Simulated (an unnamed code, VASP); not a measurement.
## Te2Mo: VASP beside the unnamed code

```
Te Mo
1.0
     3.52000    0.00000    0.00000
    -1.76000    3.04841    0.00000
     0.00000    0.00000   31.04000
Te Mo
2 1
Direct
  0.66667 0.33333 0.28992
  0.66667 0.33333 0.40660
  0.33333 0.66667 0.34826
```

Alike in both runs: functional PBE; dispersion D3(BJ); k mesh 12 × 12 × 1; occupations gaussian, width 0.02 eV; no spin polarisation.

The unnamed code relaxed the structure, and its values are those at the end. VASP's run is a single point on that final structure, the one shown.

```csv
,VASP,unnamed code
version,VASP 6.6.1,unnamed code
potentials or method,"VASP PAW PBE potentials, release 64 (Te, Mo_sv)","scalar-relativistic, plane waves, PAW"
plane-wave cutoff (eV),400,420
valence electrons in the cell,26,46
```

The unnamed code gave:

| Quantity | Value |
| --- | --- |
| gap on the k mesh at the Fermi level (eV) | 1.15 |
| least direct gap on the mesh (eV) | 1.15 |
| rms of the force components (eV/Å) | 0.000 |

**Question.** What did VASP give for the same quantities?

**Answer.** gap on the k mesh at the Fermi level (eV): 1.15; least direct gap on the mesh (eV): 1.15; rms of the force components (eV/Å): 0.007.

VASP's potentials hold 26 valence electrons a cell and the unnamed code's 46, so a difference there can come from the potentials and not from the codes. The unnamed code's warnings: slab cell height set.

Spin-orbit coupling is off throughout.

Time and hardware:

|  | VASP | unnamed code |
| --- | --- | --- |
| wall time | not given | 12 s |
| run on | 1 core | 4 threads |
| processor | Intel Xeon 8259CL | Intel Xeon Platinum 8488C (Sapphire Rapids) |
| launch command | `mpirun -np 1 vasp_std > vasp.out` | `dft run input.yaml --threads 4 --pin off --max-ram 12288MiB --backend cpu --events-out ev --progress --plain --runs-dir out` |

Each time is that of a single run on a host shared with other jobs, which can slow it. The unnamed code's time covers its whole relaxation, of 5 steps. The unnamed code was a development build.
